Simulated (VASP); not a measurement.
# LaCuTe2 in VASP: notebook

Runs on LaCuTe2. Level: r2SCAN. Tasks: single point.

Everything below comes from runs of VASP 6.6.1. Logs are shortened: lines on timing, memory, paths and dates and some standing lists are left out, and cuts for length are marked.

### 1 The cell of the first run

Symmetry: R-3m, No. 166, trigonal system. Conventional cell: a = 4.341 Å, b = 4.341 Å, c = 20.846 Å, α = 90.00°, β = 90.00°, γ = 120.00°. Cu (site symmetry -3m) has 6 Te at 2.92 Å within 3.8 Å. Within 4.4 Å of La (site symmetry -3m) lie 6 Te at 3.20 Å and 6 Cu at 4.28 Å and 6 La at 4.34 Å. Te (site symmetry 3m) has 3 Cu at 2.92 Å and 3 La at 3.20 Å and 3 Te at 3.90 Å within 3.9 Å.

### 2 Single point, r2SCAN (epitaxial xy strain -3.0%)

The input, POSCAR:

```
LaCuTe2
1.0
    2.1707361528      1.2532751022      6.9486086343
   -2.1707361528      1.2532751022      6.9486086343
    0.0000000000     -2.5065502043      6.9486086343
Cu La Te
1 1 2
Direct
    1.0000000000      0.0000000000      0.0000000000
    0.5000000000      0.5000000000      0.5000000000
    0.2617983427      0.2617983427      0.2617983427
    0.7382016573      0.7382016573      0.7382016573
```

The input, INCAR.step1:

```
PREC     = Accurate       # precision mode
ENCUT    = 520            # plane-wave cutoff, eV
ISMEAR   = 0              # smearing method
SIGMA    = 0.01           # smearing width, eV
LREAL    = False          # projectors in reciprocal space
LASPH    = True           # aspherical terms in the spheres
NELM     = 100            # most SCF steps
NBANDS   = 25             # bands
GGA      = PE             # functional
ALGO     = Normal         # electronic algorithm
EDIFF    = 1E-4           # SCF threshold, eV
LWAVE    = True           # write WAVECAR
LCHARG   = False          # write CHGCAR
```

The input, INCAR.step2:

```
PREC     = Accurate       # precision mode
ENCUT    = 520            # plane-wave cutoff, eV
EDIFF    = 1E-6           # SCF threshold, eV
ISMEAR   = 0              # smearing method
SIGMA    = 0.01           # smearing width, eV
LREAL    = False          # projectors in reciprocal space
LASPH    = True           # aspherical terms in the spheres
NELM     = 100            # most SCF steps
ALGO     = Normal         # electronic algorithm
ISIF     = 2              # what is computed and relaxed
LWAVE    = False          # write WAVECAR
LCHARG   = False          # write CHGCAR
METAGGA  = R2SCAN         # meta-GGA
LMIXTAU  = True         
NBANDS   = 25             # bands
ISTART   = 1
```

The input, KPOINTS:

```
Automatic mesh
0
Gamma
  6 6 6
```

Potentials or basis: VASP PAW PBE potentials, release 64 (Cu, La, Te).

On the command line:

```sh
cat potpaw_PBE.64/Cu/POTCAR potpaw_PBE.64/La/POTCAR potpaw_PBE.64/Te/POTCAR > POTCAR
cp INCAR.step1 INCAR
mpirun -np 1 vasp_std > vasp.out
cp INCAR.step2 INCAR
mpirun -np 1 vasp_std > vasp.out
```

OUTCAR:

```text
PREC = Accurate
   ENCUT = 520
   EDIFF = 1E-6
   ISMEAR = 0
   LREAL = False
   LASPH = True
   NELM = 100
   ISIF = 2
   METAGGA = R2SCAN
   ISTART = 1

 ion  position               nearest neighbor table
   1  0.000  0.000  0.000-   4 2.92   4 2.92   3 2.92   3 2.92   4 2.92   3 2.92
   2  0.500  0.500  0.500-   3 3.20   4 3.20   3 3.20   3 3.20   4 3.20   4 3.20
   3  0.262  0.262  0.262-   1 2.92   1 2.92   1 2.92   2 3.20   2 3.20   2 3.20
   4  0.738  0.738  0.738-   1 2.92   1 2.92   1 2.92   2 3.20   2 3.20   2 3.20

  LATTYP: Found a trigonal (rhomboedric) cell.
 ALAT       =     7.3868772752
 COS(alpha) =     0.8272880821

  Lattice vectors:

 A1 = (   2.1707361528,   1.2532751022,   6.9486086343)
 A2 = (  -2.1707361528,   1.2532751022,   6.9486086343)
 A3 = (   0.0000000000,  -2.5065502043,   6.9486086343)

Analysis of symmetry for initial positions (statically):
=====================================================================
 Subroutine PRICEL returns:
 Original cell was already a primitive cell.

 Routine SETGRP: Setting up the symmetry group for a
 trigonal (rhombohedral) supercell.

 Subroutine GETGRP returns: Found 12 space group operations
 (whereof 12 operations were pure point group operations)
 out of a pool of 12 trial point group operations.

The static configuration has the point symmetry D_3d.

Analysis of symmetry for dynamics (positions and initial velocities):
=====================================================================
 Subroutine PRICEL returns:
 Original cell was already a primitive cell.

 Routine SETGRP: Setting up the symmetry group for a
 trigonal (rhombohedral) supercell.

 Subroutine GETGRP returns: Found 12 space group operations
 (whereof 12 operations were pure point group operations)
 out of a pool of 12 trial point group operations.

The dynamic configuration has the point symmetry D_3d.

 Subroutine INISYM returns: Found 12 space group operations
 (whereof 12 operations are pure point group operations),
 and found     1 'primitive' translations

----------------------------------------------------------------------------------------

                                     Primitive cell

  volume of cell :     113.4234

  direct lattice vectors                    reciprocal lattice vectors
     2.170736153  1.253275102  6.948608634     0.230336607  0.132984902  0.047971234
    -2.170736153  1.253275102  6.948608634    -0.230336607  0.132984902  0.047971234
     0.000000000 -2.506550204  6.948608634     0.000000000 -0.265969804  0.047971234

  length of vectors
     7.386877275  7.386877275  7.386877275     0.270261311  0.270261311  0.270261311

  position of ions in fractional coordinates (direct lattice)
     0.000000000  0.000000000  0.000000000
     0.500000000  0.500000000  0.500000000
     0.261798343  0.261798343  0.261798343
     0.738201657  0.738201657  0.738201657

  ion indices of the primitive-cell ions
   primitive index   ion index
                 1           1
                 2           2
                 3           3
                 4           4

----------------------------------------------------------------------------------------

 KPOINTS: Automatic mesh

Automatic generation of k-mesh.
 Grid dimensions read from file:
 generate k-points for:    6    6    6

 Generating k-lattice:

  Cartesian coordinates                     Fractional coordinates (reciprocal lattice)
     0.038389434  0.022164150  0.007995206     0.166666667 -0.000000000  0.000000000
    -0.038389434  0.022164150  0.007995206    -0.000000000  0.166666667  0.000000000
     0.000000000 -0.044328301  0.007995206     0.000000000  0.000000000  0.166666667

  Length of vectors
     0.045043552  0.045043552  0.045043552

  Shift w.r.t. Gamma in fractional coordinates (k-lattice)
     0.000000000  0.000000000  0.000000000

 Subroutine IBZKPT returns following result:
 ===========================================

 Found     32 irreducible k-points:

 Following reciprocal coordinates:
            Coordinates               Weight
  0.000000  0.000000  0.000000      1.000000
  0.166667 -0.000000  0.000000      6.000000
  0.333333 -0.000000  0.000000      6.000000
  0.500000 -0.000000  0.000000      3.000000
  0.166667  0.166667  0.000000      6.000000
  0.333333  0.166667 -0.000000     12.000000
[... 16 lines left out ...]
  0.500000  0.500000  0.166667      6.000000
 -0.333333  0.500000  0.166667     12.000000
 [... further k-points ...]
   k-points           NKPTS =     32   k-points in BZ     NKDIM =     32   number of bands    NBANDS=     25
   number of dos      NEDOS =    301   number of ions     NIONS =      4
   total plane-waves  NPLWV = 175616
   dimension x,y,z NGX =    56 NGY =   56 NGZ =   56
   dimension x,y,z NGXF=   112 NGYF=  112 NGZF=  112
   ions per type =               1   1   2
   NGX,Y,Z   is equivalent  to a cutoff of  12.60, 12.60, 12.60 a.u.
   NGXF,Y,Z  is equivalent  to a cutoff of  25.21, 25.21, 25.21 a.u.
 SYSTEM =  unknown system
   PREC   = accura    normal or accurate (medium, high low for compatibility)
   ISTART =      1    job   : 0-new  1-cont  2-samecut
   ICHARG =      0    charge: 1-file 2-atom 10-const
   ISPIN  =      1    spin polarized calculation?
   LNONCOLLINEAR =      F non collinear calculations
   LSORBIT =      F    spin-orbit coupling
   LASPH  =      T    aspherical Exc in radial PAW
   ENCUT  =  520.0 eV  38.22 Ry    6.18 a.u.  13.73 13.73 13.73*2*pi/ulx,y,z
   NELM   =    100;   NELMIN=  2; NELMDL=  0     # of ELM steps
   EDIFF  = 0.1E-05   stopping-criterion for ELM
   LREAL  =      F    real-space projection
   EDIFFG = 0.1E-04   stopping-criterion for IOM
   NSW    =      0    number of steps for IOM
   IBRION =     -1    ionic relax: 0-MD 1-quasi-New 2-CG
   NFREE  =      0    steps in history (QN), initial steepest desc. (CG)
   ISIF   =      2    stress and relaxation
   ISYM   =      2    0-nonsym 1-usesym 2-fastsym
   POTIM  = 0.5000    time-step for ionic-motion
   TEBEG  =    0.0;   TEEND  =   0.0 temperature during run
   PSTRESS=    0.0 pullay stress
   NELECT =      34.0000    total number of electrons
   NUPDOWN=      -1.0000    fix difference up-down
   EMIN   =  10.00;   EMAX   =-10.00  energy-range for DOS
   EFERMI =   0.00;   METHOD = LEGACY
   ISMEAR =     0;   SIGMA  =   0.01  broadening in eV -4-tet -1-fermi 0-gaus
   EFERMI_NEDOS =   21; number of points for ismear=-14 and -15
   IALGO  =     38    algorithm
   IMIX   =      4    mixing-type and parameters
     AMIX     =   0.40;   BMIX     =  1.00
     AMIX_MAG =   1.60;   BMIX_MAG =  1.00
  volume/ion in A,a.u.               =      28.36       191.35
  Fermi-wavevector in a.u.,A,eV,Ry     =   1.095638  2.070455 16.332731  1.200422
  Thomas-Fermi vector in A             =   2.231965
   LORBIT       =      0    0 simple, 1 ext, 2 COOP (PROOUT), +10 PAW based schemes
   METAGGA = R2SCAN    functional components
   LHFCALC =     F    Hartree Fock is set to
   AEXX    =    0.0000 exact exchange contribution
   IVDW    =     0    specifies the selected vdW correction
   LEPSILON=     F    determine dielectric tensor
   LRPA    =     F    only Hartree local field effects (RPA)
 non-spin polarized calculation
 Gauss-broadening in eV      SIGMA  =   0.01
  energy-cutoff  :      520.00
  volume of cell :      113.42
 maximum number of plane-waves:      3070
   NGX = 27   NGY = 27   NGZ = 27

 number of electron      34.0000005 magnetization

 Free energy of the ion-electron system (eV)
  ---------------------------------------------------
  ext. energy  EPLUGINS =         0.00000000
  ---------------------------------------------------
  free energy    TOTEN  =       -95.14929092 eV

  energy without entropy =      -95.14929092  energy(sigma->0) =      -95.14929092

 E-fermi :   6.7281     XC(G=0): -10.1900

 val. band max:        6.6632442109   @ k =   0.5000   0.5000   0.5000
 cond. band min:       7.3454361103   @ k =   0.5000   0.5000   0.0000
 fundamental gap:      0.6821918993
 Fermi energy:         6.7281195241

 k-point     1 :       0.0000    0.0000    0.0000
  band No.  band energies     occupation
      1     -27.2622      2.00000
      2     -10.7728      2.00000
      3     -10.4344      2.00000
      4     -10.4344      2.00000
      5      -5.2908      2.00000
      6      -3.7664      2.00000
[... 17 lines left out ...]
     24       9.3398      0.00000
     25       9.4832      0.00000

 k-point     2 :       0.1667   -0.0000    0.0000
  band No.  band energies     occupation
      1     -27.2554      2.00000
      2     -10.7331      2.00000
      3     -10.5500      2.00000
      4     -10.4553      2.00000
      5      -5.0515      2.00000
      6      -3.8471      2.00000
[... 17 lines left out ...]
     24       9.2119      0.00000
     25       9.3331      0.00000

 k-point     3 :       0.3333   -0.0000    0.0000
  band No.  band energies     occupation
      1     -27.2417      2.00000
      2     -10.7722      2.00000
      3     -10.6431      2.00000
      4     -10.4966      2.00000
      5      -4.6071      2.00000
      6      -3.9053      2.00000
[... 17 lines left out ...]
     24       9.2537      0.00000
     25       9.4774      0.00000

 k-point     4 :       0.5000   -0.0000    0.0000
  band No.  band energies     occupation
      1     -27.2349      2.00000
      2     -10.8719      2.00000
      3     -10.6010      2.00000
      4     -10.5170      2.00000
      5      -4.4721      2.00000
      6      -3.8019      2.00000
[... 17 lines left out ...]
     24       9.2886      0.00000
     25       9.5438      0.00000

 k-point     5 :       0.1667    0.1667    0.0000
  band No.  band energies     occupation
      1     -27.2554      2.00000
      2     -10.7342      2.00000
      3     -10.5498      2.00000
      4     -10.4553      2.00000
      5      -5.0191      2.00000
      6      -3.8925      2.00000
[... 17 lines left out ...]
     24       9.2009      0.00000
     25       9.3967      0.00000

 k-point     6 :       0.3333    0.1667   -0.0000
  band No.  band energies     occupation
      1     -27.2452      2.00000
      2     -10.6925      2.00000
      3     -10.6742      2.00000
      4     -10.5071      2.00000
      5      -4.6484      2.00000
      6      -3.9764      2.00000
[... 17 lines left out ...]
     24       9.1923      0.00000
     25       9.2675      0.00000
[... 393 lines left out ...]
 k-point    21 :      -0.3333    0.3333    0.1667
  band No.  band energies     occupation
      1     -27.2349      2.00000
      2     -10.8131      2.00000
      3     -10.6119      2.00000
      4     -10.5738      2.00000
      5      -4.3874      2.00000
      6      -3.8728      2.00000
[... 17 lines left out ...]
     24       9.2497      0.00000
     25       9.2906      0.00000

 k-point    22 :      -0.1667    0.3333    0.1667
  band No.  band energies     occupation
      1     -27.2349      2.00000
      2     -10.8139      2.00000
      3     -10.6096      2.00000
      4     -10.5743      2.00000
      5      -4.2143      2.00000
      6      -4.0856      2.00000
[... 17 lines left out ...]
     24       9.2335      0.00000
     25       9.2872      0.00000

 k-point    23 :       0.5000    0.5000    0.1667
  band No.  band energies     occupation
      1     -27.2417      2.00000
      2     -10.7731      2.00000
      3     -10.6461      2.00000
      4     -10.4968      2.00000
      5      -4.4593      2.00000
      6      -4.0510      2.00000
[... 17 lines left out ...]
     24       9.2484      0.00000
     25       9.3641      0.00000

 k-point    24 :      -0.3333    0.5000    0.1667
  band No.  band energies     occupation
      1     -27.2349      2.00000
      2     -10.8134      2.00000
      3     -10.6120      2.00000
      4     -10.5740      2.00000
      5      -4.3254      2.00000
      6      -3.9429      2.00000
[... 17 lines left out ...]
     24       9.2484      0.00000
     25       9.3065      0.00000

 [... further k-points ...]

------------------------ aborting loop because EDIFF is reached ----------------------------------------

  FORCE on cell =-STRESS in cart. coord.  units (eV):
  Direction    XX          YY          ZZ          XY          YZ          ZX
  --------------------------------------------------------------------------------------
  -------------------------------------------------------------------------------------
  Total        1.7874857      1.7874857     -0.0026527      0.0000000     -0.0000000      0.0000000
  in kB       25.2493733     25.2493733     -0.0374715      0.0000000     -0.0000000      0.0000000
  external PRESSURE =      16.8204250 kB  Pullay stress =       0.0000000 kB

 VOLUME and BASIS-vectors are now :
 -----------------------------------------------------------------------------
  energy-cutoff  :      520.00
  volume of cell :      113.42
      direct lattice vectors                 reciprocal lattice vectors
     2.170736153  1.253275102  6.948608634     0.230336607  0.132984902  0.047971234
    -2.170736153  1.253275102  6.948608634    -0.230336607  0.132984902  0.047971234
     0.000000000 -2.506550204  6.948608634     0.000000000 -0.265969804  0.047971234

 POSITION                                       TOTAL-FORCE (eV/Angst)
 -----------------------------------------------------------------------------------
      0.00000      0.00000      0.00000        -0.000000      0.000000     -0.000000
      0.00000      0.00000     10.42291         0.000000      0.000000     -0.000000
      0.00000      0.00000      5.45740        -0.000000     -0.000000     -0.012809
      0.00000      0.00000     15.38842        -0.000000      0.000000      0.012809
 -----------------------------------------------------------------------------------
    total drift:                               -0.000000     -0.000000     -0.000000

  FREE ENERGIE OF THE ION-ELECTRON SYSTEM (eV)
  ---------------------------------------------------
  free  energy   TOTEN  =       -95.1492909212 eV

  energy  without entropy=      -95.1492909212  energy(sigma->0) =      -95.14929092
```

It took 11 min on 1 thread of Intel Xeon 6975P-C (Granite Rapids), shared host; peak memory 0.55 GiB.

What came out:

```
Free energy            : -95.1493 eV
Pressure               : 1.7 GPa
Largest force          : 0.013 eV/Å
Band gap on the k mesh : 0.68 eV (least direct gap 1.25 eV)
```

Forces on the atoms (eV/Å):
```
Cu   0.000  0.000  0.000
La   0.000  0.000  0.000
Te   0.000  0.000 -0.013
Te   0.000  0.000  0.013
```

Caveat: the cell differs from its parent crystal (epitaxial xy strain -3.0%); the PAW data sets were made with another functional, which shifts forces and pressure a little; spin-orbit coupling is left out, which moves the levels of the heavy elements.

### 3 Single point, r2SCAN (epitaxial xy strain -1.0%)

The input, POSCAR:

```
LaCuTe2
1.0
    2.2154935992      1.2791158259      6.8176611600
   -2.2154935992      1.2791158259      6.8176611600
    0.0000000000     -2.5582316518      6.8176611600
Cu La Te
1 1 2
Direct
    1.0000000000      0.0000000000      0.0000000000
    0.5000000000      0.5000000000      0.5000000000
    0.2612148840      0.2612148840      0.2612148840
    0.7387851160      0.7387851160      0.7387851160
```

The input, INCAR.step1:

```
PREC     = Accurate       # precision mode
ENCUT    = 520            # plane-wave cutoff, eV
ISMEAR   = 0              # smearing method
SIGMA    = 0.01           # smearing width, eV
LREAL    = F              # projectors in reciprocal space
LASPH    = T              # aspherical terms in the spheres
NELM     = 100            # most SCF steps
NBANDS   = 25             # bands
GGA      = PE             # functional
ALGO     = Normal         # electronic algorithm
EDIFF    = 1E-4           # SCF threshold, eV
LWAVE    = T              # write WAVECAR
LCHARG   = F              # write CHGCAR
```

The input, INCAR.step2:

```
PREC     = Accurate       # precision mode
ENCUT    = 520            # plane-wave cutoff, eV
EDIFF    = 1E-6           # SCF threshold, eV
ISMEAR   = 0              # smearing method
SIGMA    = 0.01           # smearing width, eV
LREAL    = F              # projectors in reciprocal space
LASPH    = T              # aspherical terms in the spheres
NELM     = 100            # most SCF steps
ALGO     = Normal         # electronic algorithm
ISIF     = 2              # what is computed and relaxed
LWAVE    = F              # write WAVECAR
LCHARG   = F              # write CHGCAR
METAGGA  = R2SCAN         # meta-GGA
LMIXTAU  = T            
NBANDS   = 25             # bands
ISTART   = 1
```

The input, KPOINTS:

```
regular mesh
0
Gamma
  6 6 6
```

Potentials or basis: VASP PAW PBE potentials, release 64 (Cu, La, Te).

On the command line:

```sh
cat potpaw_PBE.64/Cu/POTCAR potpaw_PBE.64/La/POTCAR potpaw_PBE.64/Te/POTCAR > POTCAR
cp INCAR.step1 INCAR
mpirun -np 1 vasp_std > vasp.out
cp INCAR.step2 INCAR
mpirun -np 1 vasp_std > vasp.out
```

Run time: 11 min. Hardware: 1 thread of Intel Xeon 6975P-C (Granite Rapids), shared host; peak memory 0.49 GiB.

The run converged. Its results:

```yaml
Free_energy: -95.1972 eV
Pressure: 0.5 GPa
Largest_force: 0.011 eV/Å
Band_gap_on_the_k_mesh: 0.93 eV (least direct gap 1.40 eV)
```

Forces on the atoms (eV/Å):
```
Cu   0.000  0.000  0.000
La   0.000  0.000  0.000
Te   0.000  0.000 -0.011
Te   0.000  0.000  0.011
```

Stress tensor (GPa, compression positive):
```
 0.73  0.00  0.00
 0.00  0.73  0.00
 0.00  0.00 -0.05
```

Levels at points of the mesh, in eV from the valence-band top:
```csv
k point,band 13,band 14,band 15,band 16,band 17,band 18,band 19,band 20,band 21,band 22
"(0.00, 0.00, 0.00)",-0.83,-0.83,-0.80,-0.80,-0.30,2.01,2.20,2.20,2.26,2.51
"(0.50, 0.00, 0.00)",-1.45,-1.42,-1.39,-0.25,-0.03,1.54,2.39,2.42,2.47,2.50
"(0.50, 0.50, 0.00)",-1.45,-1.43,-1.39,-0.67,-0.47,0.93,1.94,2.28,2.41,2.54
"(0.50, 0.50, 0.50)",-1.49,-1.49,-1.31,0.00,0.00,1.88,2.15,2.15,2.29,2.53
```

Caveat: the cell differs from its parent crystal (epitaxial xy strain -1.0%); the PAW data sets were made with another functional, which shifts forces and pressure a little; spin-orbit coupling is left out, which moves the levels of the heavy elements. A k mesh can miss the band edges.

[end of part 1 of 3]
